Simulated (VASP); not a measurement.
# Rb3Pt (Pm-3m) in VASP: notebook

The runs below take Rb3Pt through single point, with r2SCAN, LDA.

Program: VASP 6.6.1. These are calculated values, not measurements. Logs are shortened: lines on timing, memory, paths and dates and some standing lists are left out, and cuts for length are marked.

### Step 1. The cell of the first run

It takes space group Pm-3m (No. 221, cubic). The conventional cell has a = 5.499 Å, b = 5.499 Å, c = 5.499 Å, α = 90.00°, β = 90.00°, γ = 90.00°. Within 5.1 Å of Pt (site symmetry m-3m) lie 12 Rb at 3.89 Å. Within 5.1 Å of Rb (site symmetry 4/mmm) lie 4 Pt at 3.89 Å and 8 Rb at 3.89 Å.

### Step 2. Single point, r2SCAN

File POSCAR:

```
Rb3Pt
1.0
    5.4987900000      0.0000000000      0.0000000000
    0.0000000000      5.4987900000      0.0000000000
    0.0000000000      0.0000000000      5.4987900000
Pt Rb
1 3
Direct
    0.5000000000      0.5000000000      0.5000000000
    0.5000000000      0.0000000000      0.0000000000
    0.0000000000      0.5000000000      0.0000000000
    0.0000000000      0.0000000000      0.5000000000
```

File INCAR.step1:

```
PREC = Accurate
ENCUT = 520
ISMEAR = -1
SIGMA = 0.05
LREAL = F
LASPH = T
NELM = 60
NBANDS = 26
GGA = PE
ALGO = Normal
EDIFF = 1E-4
LWAVE = T
LCHARG = F
```

File INCAR.step2:

```
PREC = Accurate
ENCUT = 520
EDIFF = 1E-6
ISMEAR = -1
SIGMA = 0.05
LREAL = F
LASPH = T
NELM = 60
ALGO = Normal
ISIF = 2
LWAVE = F
LCHARG = F
METAGGA = R2SCAN
LMIXTAU = T
NBANDS = 26
ISTART = 1
```

File KPOINTS:

```
regular mesh
0
Gamma
  4 4 4
```

Potentials or basis: VASP PAW PBE potentials, release 64 (Pt, Rb_sv).

On the command line:

```sh
> cat potpaw_PBE.64/Pt/POTCAR potpaw_PBE.64/Rb_sv/POTCAR > POTCAR
> cp INCAR.step1 INCAR
> mpirun -np 1 vasp_std > vasp.out
> cp INCAR.step2 INCAR
> mpirun -np 1 vasp_std > vasp.out
```

OUTCAR:

```text
PREC = Accurate
   ENCUT = 520
   EDIFF = 1E-6
   ISMEAR = -1
   LREAL = F
   LASPH = T
   NELM = 60
   ISIF = 2
   METAGGA = R2SCAN
   ISTART = 1

 ion  position               nearest neighbor table
   1  0.500  0.500  0.500-   2 3.89   3 3.89   4 3.89   2 3.89   3 3.89   2 3.89   4 3.89   2 3.89
                             3 3.89   4 3.89   3 3.89   4 3.89
   2  0.500  0.000  0.000-   1 3.89   3 3.89   4 3.89   1 3.89   4 3.89   1 3.89   3 3.89   1 3.89
                             3 3.89   4 3.89   4 3.89   3 3.89
   3  0.000  0.500  0.000-   1 3.89   2 3.89   4 3.89   1 3.89   4 3.89   2 3.89   4 3.89   4 3.89
                             1 3.89   2 3.89   1 3.89   2 3.89
   4  0.000  0.000  0.500-   1 3.89   2 3.89   3 3.89   2 3.89   3 3.89   1 3.89   3 3.89   3 3.89
                             1 3.89   2 3.89   2 3.89   1 3.89

  LATTYP: Found a simple cubic cell.
 ALAT       =     5.4987900000

  Lattice vectors:

 A1 = (   5.4987900000,   0.0000000000,   0.0000000000)
 A2 = (   0.0000000000,   5.4987900000,   0.0000000000)
 A3 = (   0.0000000000,   0.0000000000,   5.4987900000)

Analysis of symmetry for initial positions (statically):
=====================================================================
 Subroutine PRICEL returns:
 Original cell was already a primitive cell.

 Routine SETGRP: Setting up the symmetry group for a
 simple cubic supercell.

 Subroutine GETGRP returns: Found 48 space group operations
 (whereof 48 operations were pure point group operations)
 out of a pool of 48 trial point group operations.

The static configuration has the point symmetry O_h .

Analysis of symmetry for dynamics (positions and initial velocities):
=====================================================================
 Subroutine PRICEL returns:
 Original cell was already a primitive cell.

 Routine SETGRP: Setting up the symmetry group for a
 simple cubic supercell.

 Subroutine GETGRP returns: Found 48 space group operations
 (whereof 48 operations were pure point group operations)
 out of a pool of 48 trial point group operations.

The dynamic configuration has the point symmetry O_h .

 Subroutine INISYM returns: Found 48 space group operations
 (whereof 48 operations are pure point group operations),
 and found     1 'primitive' translations

----------------------------------------------------------------------------------------

                                     Primitive cell

  volume of cell :     166.2652

  direct lattice vectors                    reciprocal lattice vectors
     5.498790000  0.000000000  0.000000000     0.181858191  0.000000000  0.000000000
     0.000000000  5.498790000  0.000000000     0.000000000  0.181858191  0.000000000
     0.000000000  0.000000000  5.498790000     0.000000000  0.000000000  0.181858191

  length of vectors
     5.498790000  5.498790000  5.498790000     0.181858191  0.181858191  0.181858191

  position of ions in fractional coordinates (direct lattice)
     0.500000000  0.500000000  0.500000000
     0.500000000  0.000000000  0.000000000
     0.000000000  0.500000000  0.000000000
     0.000000000  0.000000000  0.500000000

  ion indices of the primitive-cell ions
   primitive index   ion index
                 1           1
                 2           2
                 3           3
                 4           4

----------------------------------------------------------------------------------------

 KPOINTS: regular mesh

Automatic generation of k-mesh.
 Grid dimensions read from file:
 generate k-points for:    4    4    4

 Generating k-lattice:

  Cartesian coordinates                     Fractional coordinates (reciprocal lattice)
     0.045464548  0.000000000  0.000000000     0.250000000  0.000000000  0.000000000
     0.000000000  0.045464548  0.000000000     0.000000000  0.250000000  0.000000000
     0.000000000  0.000000000  0.045464548     0.000000000  0.000000000  0.250000000

  Length of vectors
     0.045464548  0.045464548  0.045464548

  Shift w.r.t. Gamma in fractional coordinates (k-lattice)
     0.000000000  0.000000000  0.000000000

 Subroutine IBZKPT returns following result:
 ===========================================

 Found     10 irreducible k-points:

 Following reciprocal coordinates:
            Coordinates               Weight
  0.000000  0.000000  0.000000      1.000000
  0.250000  0.000000  0.000000      6.000000
  0.500000  0.000000  0.000000      3.000000
  0.250000  0.250000  0.000000     12.000000
  0.500000  0.250000  0.000000     12.000000
  0.500000  0.500000  0.000000      3.000000
  0.250000  0.250000  0.250000      8.000000
  0.500000  0.250000  0.250000     12.000000
  0.500000  0.500000  0.250000      6.000000
  0.500000  0.500000  0.500000      1.000000
   k-points           NKPTS =     10   k-points in BZ     NKDIM =     10   number of bands    NBANDS=     26
   number of dos      NEDOS =    301   number of ions     NIONS =      4
   total plane-waves  NPLWV =  74088
   dimension x,y,z NGX =    42 NGY =   42 NGZ =   42
   dimension x,y,z NGXF=    84 NGYF=   84 NGZF=   84
   ions per type =               1   3
   NGX,Y,Z   is equivalent  to a cutoff of  12.70, 12.70, 12.70 a.u.
   NGXF,Y,Z  is equivalent  to a cutoff of  25.40, 25.40, 25.40 a.u.
 SYSTEM =  unknown system
   PREC   = accura    normal or accurate (medium, high low for compatibility)
   ISTART =      1    job   : 0-new  1-cont  2-samecut
   ICHARG =      0    charge: 1-file 2-atom 10-const
   ISPIN  =      1    spin polarized calculation?
   LNONCOLLINEAR =      F non collinear calculations
   LSORBIT =      F    spin-orbit coupling
   LASPH  =      T    aspherical Exc in radial PAW
   ENCUT  =  520.0 eV  38.22 Ry    6.18 a.u.  10.22 10.22 10.22*2*pi/ulx,y,z
   NELM   =     60;   NELMIN=  2; NELMDL=  0     # of ELM steps
   EDIFF  = 0.1E-05   stopping-criterion for ELM
   LREAL  =      F    real-space projection
   EDIFFG = 0.1E-04   stopping-criterion for IOM
   NSW    =      0    number of steps for IOM
   IBRION =     -1    ionic relax: 0-MD 1-quasi-New 2-CG
   NFREE  =      0    steps in history (QN), initial steepest desc. (CG)
   ISIF   =      2    stress and relaxation
   ISYM   =      2    0-nonsym 1-usesym 2-fastsym
   POTIM  = 0.5000    time-step for ionic-motion
   TEBEG  =    0.0;   TEEND  =   0.0 temperature during run
   PSTRESS=    0.0 pullay stress
   NELECT =      37.0000    total number of electrons
   NUPDOWN=      -1.0000    fix difference up-down
   EMIN   =  10.00;   EMAX   =-10.00  energy-range for DOS
   EFERMI =   0.00;   METHOD = LEGACY
   ISMEAR =    -1;   SIGMA  =   0.05  broadening in eV -4-tet -1-fermi 0-gaus
   EFERMI_NEDOS =   21; number of points for ismear=-14 and -15
   IALGO  =     38    algorithm
   IMIX   =      4    mixing-type and parameters
     AMIX     =   0.40;   BMIX     =  1.00
     AMIX_MAG =   1.60;   BMIX_MAG =  1.00
  volume/ion in A,a.u.               =      41.57       280.50
  Fermi-wavevector in a.u.,A,eV,Ry     =   0.992068  1.874737 13.390849  0.984200
  Thomas-Fermi vector in A             =   2.123854
   LORBIT       =      0    0 simple, 1 ext, 2 COOP (PROOUT), +10 PAW based schemes
   METAGGA = R2SCAN    functional components
   LHFCALC =     F    Hartree Fock is set to
   AEXX    =    0.0000 exact exchange contribution
   IVDW    =     0    specifies the selected vdW correction
   LEPSILON=     F    determine dielectric tensor
   LRPA    =     F    only Hartree local field effects (RPA)
 non-spin polarized calculation
  energy-cutoff  :      520.00
  volume of cell :      166.27
 maximum number of plane-waves:      4500
 NGX is ok and might be reduce to    42

 number of electron      37.0000003 magnetization

 Free energy of the ion-electron system (eV)
  ---------------------------------------------------
  ext. energy  EPLUGINS =         0.00000000
  ---------------------------------------------------
  free energy    TOTEN  =       -92.42250525 eV

  energy without entropy =      -92.40369312  energy(sigma->0) =      -92.41309919

 E-fermi :   1.9345     XC(G=0):  -8.0687

 val. band max:        1.8658570414   @ k =   0.2500   0.2500   0.0000
 cond. band min:       2.0285453699   @ k =   0.2500   0.2500   0.2500
 fundamental gap:      0.1626883285
 Fermi energy:         1.9344625946

 k-point     1 :       0.0000    0.0000    0.0000
  band No.  band energies     occupation
      1     -27.8185      2.00000
      2     -27.7050      2.00000
      3     -27.7050      2.00000
      4     -11.6977      2.00000
      5     -11.6977      2.00000
      6     -11.6977      2.00000
[... 18 lines left out ...]
     25       5.2595      0.00000
     26       5.2595      0.00000

 k-point     2 :       0.2500    0.0000    0.0000
  band No.  band energies     occupation
      1     -27.8040      2.00000
      2     -27.7194      2.00000
      3     -27.7048      2.00000
      4     -11.6524      2.00000
      5     -11.6524      2.00000
      6     -11.6273      2.00000
[... 18 lines left out ...]
     25       5.7838      0.00000
     26       5.7838      0.00000

 k-point     3 :       0.5000    0.0000    0.0000
  band No.  band energies     occupation
      1     -27.7806      2.00000
      2     -27.7427      2.00000
      3     -27.7046      2.00000
      4     -11.5946      2.00000
      5     -11.5946      2.00000
      6     -11.4826      2.00000
[... 18 lines left out ...]
     25       6.0536      0.00000
     26       6.2070      0.00000

 k-point     4 :       0.2500    0.2500    0.0000
  band No.  band energies     occupation
      1     -27.7911      2.00000
      2     -27.7237      2.00000
      3     -27.7130      2.00000
      4     -11.7163      2.00000
      5     -11.6041      2.00000
      6     -11.4844      2.00000
[... 18 lines left out ...]
     25       5.6854      0.00000
     26       6.0607      0.00000
[... 90 lines left out ...]
      1     -27.7613      2.00000
      2     -27.7422      2.00000
      3     -27.7233      2.00000
      4     -11.8601      2.00000
      5     -11.4880      2.00000
      6     -11.4487      2.00000
[... 18 lines left out ...]
     25       5.2847      0.00000
     26       6.3409      0.00000

 k-point     9 :       0.5000    0.5000    0.2500
  band No.  band energies     occupation
      1     -27.7422      2.00000
      2     -27.7420      2.00000
      3     -27.7420      2.00000
      4     -11.9423      2.00000
      5     -11.5508      2.00000
      6     -11.4637      2.00000
[... 18 lines left out ...]
     25       4.8988      0.00000
     26       6.6934      0.00000

 k-point    10 :       0.5000    0.5000    0.5000
  band No.  band energies     occupation
      1     -27.7418      2.00000
      2     -27.7418      2.00000
      3     -27.7418      2.00000
      4     -12.0476      2.00000
      5     -11.5455      2.00000
      6     -11.5455      2.00000
[... 18 lines left out ...]
     25       4.4640      0.00000
     26       6.9153      0.00000

------------------------ aborting loop because EDIFF is reached ----------------------------------------

  FORCE on cell =-STRESS in cart. coord.  units (eV):
  Direction    XX          YY          ZZ          XY          YZ          ZX
  --------------------------------------------------------------------------------------
  -------------------------------------------------------------------------------------
  Total       -0.7706632     -0.7706632     -0.7706632      0.0000000     -0.0000000     -0.0000000
  in kB       -7.4263221     -7.4263221     -7.4263221      0.0000000     -0.0000000     -0.0000000
  external PRESSURE =      -7.4263221 kB  Pullay stress =       0.0000000 kB

 VOLUME and BASIS-vectors are now :
 -----------------------------------------------------------------------------
  energy-cutoff  :      520.00
  volume of cell :      166.27
      direct lattice vectors                 reciprocal lattice vectors
     5.498790000  0.000000000  0.000000000     0.181858191  0.000000000  0.000000000
     0.000000000  5.498790000  0.000000000     0.000000000  0.181858191  0.000000000
     0.000000000  0.000000000  5.498790000     0.000000000  0.000000000  0.181858191

 POSITION                                       TOTAL-FORCE (eV/Angst)
 -----------------------------------------------------------------------------------
      2.74939      2.74939      2.74939         0.000000      0.000000      0.000000
      2.74939      0.00000      0.00000         0.000000      0.000000      0.000000
      0.00000      2.74939      0.00000         0.000000      0.000000      0.000000
      0.00000      0.00000      2.74939         0.000000      0.000000      0.000000
 -----------------------------------------------------------------------------------
    total drift:                                0.000000      0.000000     -0.000000

  FREE ENERGIE OF THE ION-ELECTRON SYSTEM (eV)
  ---------------------------------------------------
  free  energy   TOTEN  =       -92.4225052520 eV

  energy  without entropy=      -92.4036931180  energy(sigma->0) =      -92.41309919
```

Run time: 1.9 min. Hardware: 1 thread of Intel Xeon 8481C, shared host; peak memory 0.3 GiB.

What came out:

```
Free energy            : -92.4225 eV
Pressure               : -0.7 GPa
Band gap on the k mesh : zero (an odd number of electrons rules out a gap without spin polarisation)
```

Caveat: the PAW data sets were made with another functional, which shifts forces and pressure a little; spin-orbit coupling is left out, which moves the levels of the heavy elements.

### Step 3. Single point, LDA, non-collinear spin, zero start, spin-orbit coupling

File INCAR:

```
ALGO     = Normal         # electronic algorithm
EDIFF    = 1E-7           # SCF threshold, eV
ENCUT    = 520            # plane-wave cutoff, eV
GGA      = CA             # functional
GGA_COMPAT= False        
ISIF     = 2              # what is computed and relaxed
ISMEAR   = 1              # smearing method
LASPH    = True           # aspherical terms in the spheres
LCHARG   = True           # write CHGCAR
LMAXMIX  = 4              # l up to which the mixer works
LNONCOLLINEAR= True           # non-collinear magnetism
LORBIT   = 11             # projections on sites
LORBMOM  = True         
LREAL    = False          # projectors in reciprocal space
LSORBIT  = True           # spin-orbit coupling
LVHAR    = True         
LWAVE    = False          # write WAVECAR
MAGMOM   = 0 0 0 0 0 0 0 0 0 0 0 0 # initial moments
NBANDS   = 51             # bands
NELM     = 150            # most SCF steps
PREC     = Accurate       # precision mode
SIGMA    = 0.1            # smearing width, eV
```

File KPOINTS:

```
k-points
0
Gamma
  4 4 4
```

POSCAR is that of step 2.

Potentials or basis: VASP PAW LDA potentials, release 64 (Pt, Rb_sv).

On the command line:

```sh
> cat potpaw_LDA.64/Pt/POTCAR potpaw_LDA.64/Rb_sv/POTCAR > POTCAR
> mpirun -np 1 vasp_ncl > vasp.out
```

Wall time 4.5 min (1 thread of Intel Xeon 8481C, shared host); peak memory 0.48 GiB.

Results (log left out):

- Free energy: -9.8129 eV
- Pressure: -2.1 GPa
- Net moment: 0.00 μB per cell
- Valence electrons inside the program's atomic spheres: Pt 9.00; Rb 7.29

Moments on the atoms (μB; x, y, z):
```
Pt  0.00 0.00 0.00
Rb  0.00 0.00 0.00
Rb  0.00 0.00 0.00
Rb  0.00 0.00 0.00
```

### Step 4. Single point, LDA, non-collinear spin, zero start, spin-orbit coupling

File INCAR:

```
SYSTEM = Rb3Pt
PREC = Accurate
ENCUT = 520
EDIFF = 1E-6
ISMEAR = 1
SIGMA = 0.1
LREAL = .FALSE.
LASPH = .TRUE.
NELM = 150
ALGO = Fast
ISIF = 2
LWAVE = .FALSE.
LCHARG = .FALSE.
MAGMOM = 0 0 0 0 0 0 0 0 0 0 0 0
LORBIT = 11
LSORBIT = .TRUE.
GGA_COMPAT = .FALSE.
LORBMOM = .TRUE.
LMAXMIX = 4
NBANDS = 51
```

File KPOINTS:

```
regular mesh
0
G
  4 4 4
  0 0 0
```

POSCAR is that of step 3.

On the command line:

```sh
> cat potpaw_LDA.64/Pt/POTCAR potpaw_LDA.64/Rb_sv/POTCAR > POTCAR
> mpirun -np 1 vasp_ncl > vasp.out
```

Wall time 8.7 min (1 thread of Intel Xeon 8481C, shared host); peak memory 0.47 GiB.

The run converged. Its results:

* Free energy: -9.8129 eV
* Pressure: -2.1 GPa
* Net moment: 0.00 μB per cell
* Valence electrons inside the program's atomic spheres: Pt 9.00; Rb 7.29

Moments on the atoms (μB; x, y, z):
```
Pt  0.00 0.00 0.00
Rb  0.00 0.00 0.00
Rb  0.00 0.00 0.00
Rb  0.00 0.00 0.00
```

The gap in the log of VASP goes by the Fermi energy; the results here count the filled bands.